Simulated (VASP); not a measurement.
# Au (Fm-3m) in VASP: a series of runs

Runs on Au. Level: RPBE. Tasks: single point, relaxation of cell and atoms.

Program: VASP 6.6.1. These are calculated values, not measurements. Logs are shortened: lines on timing, memory, paths and dates and some standing lists are left out, and cuts for length are marked.

### Step 1. The cell of the first run

The structure is cubic, space group Fm-3m (No. 225). The conventional cell has a = 4.198 Å, b = 4.198 Å, c = 4.198 Å, α = 90.00°, β = 90.00°, γ = 90.00°. Au (site symmetry m-3m) has 12 Au at 2.97 Å within 3.9 Å.

### Step 2. Single point, RPBE

INCAR reads:

```
PREC     = Accurate       # precision mode
ENCUT    = 500            # plane-wave cutoff, eV
EDIFF    = 1E-6           # SCF threshold, eV
ISMEAR   = 0              # smearing method
SIGMA    = 0.1            # smearing width, eV
LREAL    = F              # projectors in reciprocal space
LASPH    = T              # aspherical terms in the spheres
NELM     = 120            # most SCF steps
ALGO     = Normal         # electronic algorithm
ISIF     = 2              # what is computed and relaxed
LWAVE    = F              # write WAVECAR
LCHARG   = F              # write CHGCAR
GGA      = RP             # functional
NBANDS   = 12             # bands
GGA_COMPAT= F
```

KPOINTS reads:

```
Automatic mesh
0
Gamma
  14 14 14
```

POSCAR reads:

```
Au
1.0
    0.0000000000      2.0990970581      2.0990970581
    2.0990970581      0.0000000000      2.0990970581
    2.0990970581      2.0990970581      0.0000000000
Au
1
Direct
    0.0000000000      0.0000000000      0.0000000000
```

Potentials or basis: VASP PAW PBE potentials, release 64 (Au).

The run is started by

```sh
$ cat potpaw_PBE.64/Au/POTCAR > POTCAR
$ mpirun -np 1 vasp_std > vasp.out
```

OUTCAR:

```text
PREC = Accurate
   ENCUT = 500
   EDIFF = 1E-6
   ISMEAR = 0
   LREAL = F
   LASPH = T
   NELM = 120
   ISIF = 2
   GGA = RP

 ion  position               nearest neighbor table
   1  0.000  0.000  0.000-

  LATTYP: Found a face centered cubic cell.
 ALAT       =     4.1981941162

  Lattice vectors:

 A1 = (   0.0000000000,   2.0990970581,   2.0990970581)
 A2 = (   2.0990970581,   0.0000000000,   2.0990970581)
 A3 = (   2.0990970581,   2.0990970581,   0.0000000000)

Analysis of symmetry for initial positions (statically):
=====================================================================
 Subroutine PRICEL returns:
 Original cell was already a primitive cell.

 Routine SETGRP: Setting up the symmetry group for a
 face centered cubic supercell.

 Subroutine GETGRP returns: Found 48 space group operations
 (whereof 48 operations were pure point group operations)
 out of a pool of 48 trial point group operations.

The static configuration has the point symmetry O_h .

Analysis of symmetry for dynamics (positions and initial velocities):
=====================================================================
 Subroutine PRICEL returns:
 Original cell was already a primitive cell.

 Routine SETGRP: Setting up the symmetry group for a
 face centered cubic supercell.

 Subroutine GETGRP returns: Found 48 space group operations
 (whereof 48 operations were pure point group operations)
 out of a pool of 48 trial point group operations.

The dynamic configuration has the point symmetry O_h .

 Subroutine INISYM returns: Found 48 space group operations
 (whereof 48 operations are pure point group operations),
 and found     1 'primitive' translations

----------------------------------------------------------------------------------------

                                     Primitive cell

  volume of cell :      18.4981

  direct lattice vectors                    reciprocal lattice vectors
     0.000000000  2.099097058  2.099097058    -0.238197656  0.238197656  0.238197656
     2.099097058  0.000000000  2.099097058     0.238197656 -0.238197656  0.238197656
     2.099097058  2.099097058  0.000000000     0.238197656  0.238197656 -0.238197656

  length of vectors
     2.968571528  2.968571528  2.968571528     0.412570443  0.412570443  0.412570443

  position of ions in fractional coordinates (direct lattice)
     0.000000000  0.000000000  0.000000000

  ion indices of the primitive-cell ions
   primitive index   ion index
                 1           1

----------------------------------------------------------------------------------------

 KPOINTS: Automatic mesh

Automatic generation of k-mesh.
 Grid dimensions read from file:
 generate k-points for:   14   14   14

 Generating k-lattice:

  Cartesian coordinates                     Fractional coordinates (reciprocal lattice)
    -0.017014118  0.017014118  0.017014118     0.071428571  0.000000000  0.000000000
     0.017014118 -0.017014118  0.017014118     0.000000000  0.071428571  0.000000000
     0.017014118  0.017014118 -0.017014118     0.000000000  0.000000000  0.071428571

  Length of vectors
     0.029469317  0.029469317  0.029469317

  Shift w.r.t. Gamma in fractional coordinates (k-lattice)
     0.000000000  0.000000000  0.000000000

 Subroutine IBZKPT returns following result:
 ===========================================

 Found    104 irreducible k-points:

 Following reciprocal coordinates:
            Coordinates               Weight
  0.000000  0.000000  0.000000      1.000000
  0.071429  0.000000  0.000000      8.000000
  0.142857  0.000000  0.000000      8.000000
  0.214286  0.000000  0.000000      8.000000
  0.285714  0.000000  0.000000      8.000000
  0.357143  0.000000  0.000000      8.000000
[... 16 lines left out ...]
  0.214286  0.142857  0.000000     24.000000
  0.285714  0.142857  0.000000     24.000000
 [... further k-points ...]
   k-points           NKPTS =    104   k-points in BZ     NKDIM =    104   number of bands    NBANDS=     12
   number of dos      NEDOS =    301   number of ions     NIONS =      1
   total plane-waves  NPLWV =  13824
   dimension x,y,z NGX =    24 NGY =   24 NGZ =   24
   dimension x,y,z NGXF=    48 NGYF=   48 NGZF=   48
   ions per type =               1
   NGX,Y,Z   is equivalent  to a cutoff of  13.44, 13.44, 13.44 a.u.
   NGXF,Y,Z  is equivalent  to a cutoff of  26.88, 26.88, 26.88 a.u.
 SYSTEM =  unknown system
   PREC   = accura    normal or accurate (medium, high low for compatibility)
   ISTART =      0    job   : 0-new  1-cont  2-samecut
   ICHARG =      2    charge: 1-file 2-atom 10-const
   ISPIN  =      1    spin polarized calculation?
   LNONCOLLINEAR =      F non collinear calculations
   LSORBIT =      F    spin-orbit coupling
   LASPH  =      T    aspherical Exc in radial PAW
   ENCUT  =  500.0 eV  36.75 Ry    6.06 a.u.   5.41  5.41  5.41*2*pi/ulx,y,z
   NELM   =    120;   NELMIN=  2; NELMDL= -5     # of ELM steps
   EDIFF  = 0.1E-05   stopping-criterion for ELM
   LREAL  =      F    real-space projection
   EDIFFG = 0.1E-04   stopping-criterion for IOM
   NSW    =      0    number of steps for IOM
   IBRION =     -1    ionic relax: 0-MD 1-quasi-New 2-CG
   NFREE  =      0    steps in history (QN), initial steepest desc. (CG)
   ISIF   =      2    stress and relaxation
   ISYM   =      2    0-nonsym 1-usesym 2-fastsym
   POTIM  = 0.5000    time-step for ionic-motion
   TEBEG  =    0.0;   TEEND  =   0.0 temperature during run
   PSTRESS=    0.0 pullay stress
   NELECT =      11.0000    total number of electrons
   NUPDOWN=      -1.0000    fix difference up-down
   EMIN   =  10.00;   EMAX   =-10.00  energy-range for DOS
   EFERMI =   0.00;   METHOD = LEGACY
   ISMEAR =     0;   SIGMA  =   0.10  broadening in eV -4-tet -1-fermi 0-gaus
   EFERMI_NEDOS =   21; number of points for ismear=-14 and -15
   IALGO  =     38    algorithm
   IMIX   =      4    mixing-type and parameters
     AMIX     =   0.40;   BMIX     =  1.00
     AMIX_MAG =   1.60;   BMIX_MAG =  1.00
  volume/ion in A,a.u.               =      18.50       124.83
  Fermi-wavevector in a.u.,A,eV,Ry     =   1.376670  2.601529 25.786041  1.895221
  Thomas-Fermi vector in A             =   2.501894
   LORBIT       =      0    0 simple, 1 ext, 2 COOP (PROOUT), +10 PAW based schemes
   GGA     = RP    functional components
   LHFCALC =     F    Hartree Fock is set to
   AEXX    =    0.0000 exact exchange contribution
   IVDW    =     0    specifies the selected vdW correction
   LEPSILON=     F    determine dielectric tensor
   LRPA    =     F    only Hartree local field effects (RPA)
 non-spin polarized calculation
 Gauss-broadening in eV      SIGMA  =   0.10
  energy-cutoff  :      500.00
  volume of cell :       18.50
 maximum number of plane-waves:       495
 NGX is ok and might be reduce to    24

 number of electron      10.9999999 magnetization

 Free energy of the ion-electron system (eV)
  ---------------------------------------------------
  ext. energy  EPLUGINS =         0.00000000
  ---------------------------------------------------
  free energy    TOTEN  =        -2.63420421 eV

  energy without entropy =       -2.63250011  energy(sigma->0) =       -2.63335216

 E-fermi :   8.2163     XC(G=0): -12.1350

 val. band max:        8.2032450883   @ k =   0.5000   0.0714   0.0000
 cond. band min:       8.2510348106   @ k =   0.5000   0.3571   0.1429
 fundamental gap:      0.0477897223
 Fermi energy:         8.2162692943

 k-point     1 :       0.0000    0.0000    0.0000
  band No.  band energies     occupation
      1      -0.7060      2.00000
      2       3.9941      2.00000
      3       3.9941      2.00000
      4       3.9941      2.00000
      5       5.2955      2.00000
      6       5.2955      2.00000
      7      22.8667      0.00000
      8      26.4245      0.00000
      9      26.4245      0.00000
     10      26.4245      0.00000
     11      31.0491      0.00000
     12      34.8708      0.00000

 k-point     2 :       0.0714    0.0000    0.0000
  band No.  band energies     occupation
      1      -0.5410      2.00000
      2       3.9461      2.00000
      3       4.0471      2.00000
      4       4.0471      2.00000
      5       5.2733      2.00000
      6       5.2733      2.00000
      7      23.0283      0.00000
      8      25.3170      0.00000
      9      26.5918      0.00000
     10      26.5918      0.00000
     11      31.6956      0.00000
     12      33.4805      0.00000

 k-point     3 :       0.1429    0.0000    0.0000
  band No.  band energies     occupation
      1      -0.0680      2.00000
      2       3.8423      2.00000
      3       4.1698      2.00000
      4       4.1698      2.00000
      5       5.2467      2.00000
      6       5.2467      2.00000
      7      22.7283      0.00000
      8      23.8238      0.00000
      9      27.0205      0.00000
     10      27.0205      0.00000
     11      30.3281      0.00000
     12      32.3772      0.00000
[... 286 lines left out ...]
 k-point    23 :       0.2143    0.1429    0.0000
  band No.  band energies     occupation
      1       0.6853      2.00000
      2       3.4459      2.00000
      3       4.4468      2.00000
      4       4.5322      2.00000
      5       4.9023      2.00000
      6       5.5765      2.00000
      7      22.4723      0.00000
      8      24.1837      0.00000
      9      24.5401      0.00000
     10      25.9502      0.00000
     11      28.2436      0.00000
     12      32.2007      0.00000

 k-point    24 :       0.2857    0.1429    0.0000
  band No.  band energies     occupation
      1       1.3706      2.00000
      2       3.3826      2.00000
      3       4.2507      2.00000
      4       4.5968      2.00000
      5       5.3645      2.00000
      6       5.7877      2.00000
      7      19.7370      0.00000
      8      23.9383      0.00000
      9      24.0991      0.00000
     10      25.8858      0.00000
     11      28.3858      0.00000
     12      32.1113      0.00000

 [... further k-points ...]

------------------------ aborting loop because EDIFF is reached ----------------------------------------

  FORCE on cell =-STRESS in cart. coord.  units (eV):
  Direction    XX          YY          ZZ          XY          YZ          ZX
  --------------------------------------------------------------------------------------
  -------------------------------------------------------------------------------------
  Total       -0.0191514     -0.0191514     -0.0191514     -0.0000000      0.0000000     -0.0000000
  in kB       -1.6587627     -1.6587627     -1.6587627     -0.0000000      0.0000000     -0.0000000
  external PRESSURE =      -1.6587627 kB  Pullay stress =       0.0000000 kB

 VOLUME and BASIS-vectors are now :
 -----------------------------------------------------------------------------
  energy-cutoff  :      500.00
  volume of cell :       18.50
      direct lattice vectors                 reciprocal lattice vectors
     0.000000000  2.099097058  2.099097058    -0.238197656  0.238197656  0.238197656
     2.099097058  0.000000000  2.099097058     0.238197656 -0.238197656  0.238197656
     2.099097058  2.099097058  0.000000000     0.238197656  0.238197656 -0.238197656

 POSITION                                       TOTAL-FORCE (eV/Angst)
 -----------------------------------------------------------------------------------
      0.00000      0.00000      0.00000         0.000000      0.000000      0.000000
 -----------------------------------------------------------------------------------
    total drift:                               -0.000000      0.000000     -0.000000

  FREE ENERGIE OF THE ION-ELECTRON SYSTEM (eV)
  ---------------------------------------------------
  free  energy   TOTEN  =        -2.6342042107 eV

  energy  without entropy=       -2.6325001118  energy(sigma->0) =       -2.63335216
```

It took 23 s on 1 thread of Intel Xeon 8481C, shared host; peak memory 0.15 GiB.

Results:

```yaml
Free_energy: -2.6342 eV
Pressure: -0.2 GPa
Band_gap_on_the_k_mesh: zero (an odd number of electrons rules out a gap without spin polarisation)
```

Caveat: the PAW data sets were made with another functional, which shifts forces and pressure a little; spin-orbit coupling is left out, which moves the levels of the heavy elements.

### Step 3. Single point, RPBE

This run uses another cell than the first one, of 18.67 Å³/atom.

INCAR reads:

```
SYSTEM = Au
PREC = Accurate ; ENCUT = 500
EDIFF = 1E-6 ; ISMEAR = 0
SIGMA = 0.1 ; LREAL = .False.
LASPH = .True. ; NELM = 120
ALGO = Normal ; ISIF = 2
LWAVE = .False. ; LCHARG = .False.
GGA = RP ; NBANDS = 12
GGA_COMPAT = .False.
```

KPOINTS reads:

```
Automatic mesh
0
Gamma
  8 8 8
  0 0 0
```

POSCAR reads:

```
Au
1.0
    0.0000000000      2.1057634082      2.1057634082
    2.1057634082      0.0000000000      2.1057634082
    2.1057634082      2.1057634082      0.0000000000
Au
1
Direct
    0.0000000000      0.0000000000      0.0000000000
```

Potentials or basis: VASP PAW PBE potentials, release 64 (Au).

The run is started by

```sh
$ cat potpaw_PBE.64/Au/POTCAR > POTCAR
$ mpirun -np 1 vasp_std > vasp.out
```

Wall time 5.2 s (1 thread of Intel Xeon (Emerald Rapids), shared host); peak memory 0.14 GiB.

Results (log left out):

```
Free energy            : -2.6061 eV
Pressure               : -0.7 GPa
Band gap on the k mesh : zero (an odd number of electrons rules out a gap without spin polarisation)
```

Levels at points of the mesh, in eV from the Fermi level:
```csv
k point,band 4,band 5,band 6,band 7,band 8,band 9
"(0.00, 0.00, 0.00)",-4.12,-2.84,-2.84,14.71,18.22,18.22
"(0.50, 0.00, 0.00)",-1.82,-1.82,-0.39,2.75,14.15,16.59
"(0.50, 0.50, 0.00)",-1.54,-1.54,1.43,5.22,9.90,9.90
```

Caveat: the PAW data sets were made with another functional, which shifts forces and pressure a little; spin-orbit coupling is left out, which moves the levels of the heavy elements.

### Step 4. Relaxation of cell and atoms, RPBE

INCAR reads:

```
SYSTEM = Au
PREC = Accurate ; ENCUT = 500
EDIFF = 1E-7 ; ISMEAR = -1
SIGMA = 0.15 ; LREAL = .False.
LASPH = .True. ; NELM = 120
ALGO = Normal ; ISIF = 3
LWAVE = .False. ; LCHARG = .False.
GGA = RP ; IBRION = 2
NSW = 80 ; EDIFFG = -0.001
GGA_COMPAT = .False. ; NELMIN = 4
```

KPOINTS reads:

```
regular mesh
0
Gamma
  16 16 16
  0 0 0
```

POSCAR reads:

```
Au
1.0
    0.0000000000      2.0990970581      2.0990970581
    2.0990970581      0.0000000000      2.0990970581
    2.0990970581      2.0990970581      0.0000000000
Au
1
Direct
    0.0000000000      0.0000000000      0.0000000000
```

The run is started by

```sh
$ cat potpaw_PBE.64/Au/POTCAR > POTCAR
$ mpirun -np 1 vasp_std > vasp.out
```

Wall time 35 s (1 thread of Intel Xeon 8481C, shared host); peak memory 0.16 GiB.

It converged, with:

| Quantity | Value |
| --- | --- |
| Free energy | -2.6473 eV |
| Relaxed volume | 18.48 Å³/atom |
| Relaxed cell | a = 2.968 Å, b = 2.968 Å, c = 2.968 Å, α = 60.00°, β = 60.00°, γ = 60.00° |
| Space group after relaxing (to 0.1 Å) | Fm-3m (No. 225) |
| Energy gained by relaxing | 0.0 meV/atom |
| Ionic steps | 4 |
| Pressure after relaxing | 0.0 GPa |
| Band gap on the k mesh | zero (an odd number of electrons rules out a gap without spin polarisation) |

Final structure:
```
Au
1.0
     0.00000    2.09838    2.09838
     2.09838    0.00000    2.09838
     2.09838    2.09838    0.00000
Au
1
Direct
  0.00000 0.00000 0.00000
```

Levels at points of the mesh, in eV from the Fermi level:
```csv
k point,band 2,band 3,band 4,band 5,band 6,band 7,band 8,band 9
"(0.00, 0.00, 0.00)",-4.28,-4.28,-4.28,-2.98,-2.98,14.60,18.16,18.16
"(0.50, 0.00, 0.00)",-4.31,-4.31,-1.94,-1.94,-0.55,2.68,14.04,16.56
"(0.50, 0.50, 0.00)",-6.07,-1.98,-1.66,-1.66,1.29,5.18,9.82,9.82
```

Caveat: the PAW data sets were made with another functional, which shifts forces and pressure a little; spin-orbit coupling is left out, which moves the levels of the heavy elements.

### Step 5. The runs side by side

```tsv
task	cell	k mesh	smearing	gap on the mesh (eV)	pressure (GPa)
single point	a = 2.969 Å, angles 60.0°, 1 atom	14 × 14 × 14	gaussian 0.1 eV	none	-0.2
single point	a = 2.978 Å, angles 60.0°, 1 atom	8 × 8 × 8	gaussian 0.1 eV	none	-0.7
relaxation of cell and atoms	relaxed from a = 2.969 Å, angles 60.0°, 1 atom	16 × 16 × 16	fermi-dirac 0.15 eV	none	0.0
```

Alike in all rows: level RPBE; potentials or basis VASP PAW PBE potentials, release 64 (Au); no spin polarisation; cutoff (eV) 500.

Caveats: the PAW data sets were made with another functional, which shifts forces and pressure a little; spin-orbit coupling is left out, which moves the levels of the heavy elements.

Absolute energies hang on the potentials; compare differences alone.

The gap in the log of VASP goes by the Fermi energy; the results here count the filled bands.